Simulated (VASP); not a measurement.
Wanted: the native input for a VASP 6.6.1 run.

```
Task                   : single point
Functional             : PBE
Potentials or basis    : VASP PAW PBE potentials, release 64 (Be, Cd, Se)
Cutoff                 : 600 eV
k mesh                 : 4 × 4 × 4
Occupations            : gaussian, width 0.15 eV
Spin                   : no spin polarisation
Dipole correction      : no
Further INCAR settings : ALGO = Normal; EDIFF = 1e-06; NBANDS = 26
```

The structure of Be2CdSe3 lies in POSCAR:

```
Be2CdSe3
1.0
   -1.9239076614      1.9239076614      8.5046651063
    1.9239076614     -1.9239076614      8.5046651063
    1.9239076614      1.9239076614     -8.5046651063
Be Cd Se
2 1 3
Direct
    0.3233982370      0.3233982370      0.0000000000
    0.6766017630      0.6766017630      0.0000000000
    0.0000000000      0.0000000000      0.0000000000
    0.2500000000      0.7500000000      0.5000000000
    0.6061741040      0.1061741040      0.5000000000
    0.8938258960      0.3938258960      0.5000000000
```

The input as run:

INCAR

```
PREC     = Accurate       # precision mode
ENCUT    = 600            # plane-wave cutoff, eV
EDIFF    = 1E-6           # SCF threshold, eV
ISMEAR   = 0              # smearing method
SIGMA    = 0.15           # smearing width, eV
LREAL    = F              # projectors in reciprocal space
LASPH    = T              # aspherical terms in the spheres
NELM     = 120            # most SCF steps
ALGO     = Normal         # electronic algorithm
ISIF     = 2              # what is computed and relaxed
LWAVE    = F              # write WAVECAR
LCHARG   = F              # write CHGCAR
GGA      = PE             # functional
NBANDS   = 26             # bands
GGA_COMPAT= F
```

KPOINTS

```
Automatic mesh
0
Gamma
  4 4 4
```

Potentials or basis: VASP PAW PBE potentials, release 64 (Be, Cd, Se).

Run with:

```bash
$ cat potpaw_PBE.64/Be/POTCAR potpaw_PBE.64/Cd/POTCAR potpaw_PBE.64/Se/POTCAR > POTCAR
$ mpirun -np 1 vasp_std > vasp.out
```

It gave:

```
Pressure               : 0.2 GPa
Largest force          : 0.032 eV/Å
Band gap on the k mesh : 1.90 eV
```

Run time: 3.9 min on 1 thread of Intel Xeon 8481C, on a shared host, peak memory 0.7 GiB.
